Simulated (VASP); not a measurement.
Here is a VASP 6.6.1 calculation.

File INCAR:

```
ALGO = Normal ; DIPOL = 0.5 0.5 0.311
EDIFF = 1E-6 ; ENCUT = 520
GGA = PE ; GGA_COMPAT = F
IDIPOL = 3 ; ISIF = 2
ISMEAR = 0 ; ISPIN = 2
IVDW = 12 ; LASPH = T
LCHARG = F ; LDIPOL = T
LMAXMIX = 4 ; LORBIT = 11
LREAL = F ; LWAVE = F
MAGMOM = 0 0 0 1 ; NBANDS = 26
NELM = 200 ; NELMDL = -8
PREC = Accurate ; SIGMA = 0.1
```

KPOINTS

```
k-points
0
Gamma
  9 9 1
```

File POSCAR:

```
Ta2HN
1.0
    3.0708588097      0.0000000000      0.0000000000
   -1.5354294049      2.6594417407      0.0000000000
    0.0000000000      0.0000000000     19.3570194332
Ta N H
2 1 1
Direct
    0.3333333333      0.6666666667      0.3284090020
    0.6666666667      0.3333333333      0.2066433840
    0.0000000000      0.0000000000      0.2675261930
    0.7777777778      0.2222222222      0.4405130378
```

Potentials or basis: VASP PAW PBE potentials, release 64 (Ta_pv, N, H).

Run with:

```sh
$ cat potpaw_PBE.64/Ta_pv/POTCAR potpaw_PBE.64/N/POTCAR potpaw_PBE.64/H/POTCAR > POTCAR
$ mpirun -np 1 vasp_std > vasp.out
```

Q: What does it give for the largest force?

A: 2.430 eV/Å.

Q: Predict the net moment.

A: 0.00 μB per cell.

Forces on the atoms (eV/Å):
```
Ta  -0.244  0.141  2.414
Ta  -0.011  0.006 -0.489
N    0.027 -0.015  0.319
H    0.228 -0.132 -2.244
```

The PBE+D3(BJ) single point behind this (4 atoms in its input) needed 6.3 min on one MPI rank of virtual AMD Turin. The host was shared, so the time is rough.
